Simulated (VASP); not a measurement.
O: single point with PBEsol

O:

```
O
1.0
     1.67495    0.96703    3.73200
    -1.67495    0.96703    3.73200
     0.00000   -1.93406    3.73200
O
2
Direct
  0.06477 0.00824 0.07895
  0.92771 0.96747 0.91034
```

- Program: VASP 6.6.1
- Task: single point
- Functional: PBEsol
- Potentials or basis: VASP PAW PBE potentials, release 64 (O)
- Cutoff: 600 eV
- k mesh: 5 × 5 × 5
- Occupations: fermi-dirac, width 0.05 eV
- Spin: no spin polarisation
- Dipole correction: no
- Further INCAR settings: ALGO = Normal; EDIFF = 1e-06; NBANDS = 13

| Item | Value |
| --- | --- |
| Pressure | -11.7 GPa |
| Largest force | 4.607 eV/Å |
| Band gap on the k mesh | zero (bands 6 and 7 overlap by 0.36 eV) |

Forces on the atoms (eV/Å):
```
O   -0.756  0.717 -4.487
O    0.756 -0.717  4.487
```

Stress tensor (GPa, compression positive):
```
 -4.13   0.34  -4.07
  0.34  -3.94   3.84
 -4.07   3.84 -27.03
```

Levels at points of the mesh, in eV from the Fermi level:
| k point | band 2 | band 3 | band 4 | band 5 | band 6 | band 7 | band 8 | band 9 | band 10 | band 11 |
| --- | --- | --- | --- | --- | --- | --- | --- | --- | --- | --- |
| (0.00, 0.00, 0.00) | -13.77 | -7.00 | -4.97 | -4.93 | 0.15 | 0.20 | 6.99 | 8.14 | 14.42 | 15.76 |

Wall time 33 s on 1 thread of Intel(R) Xeon(R) Platinum 8488C (Sapphire Rapids) (shared host), peak memory 0.19 GiB.

Caveat: the k points lie up to 0.45 Å⁻¹ apart; spin is off for a triplet molecule; this functional lacks dispersion, which holds the molecules together, so the pressure and a relaxed volume are unreliable; the PAW data sets were made with another functional, which shifts forces and pressure a little.
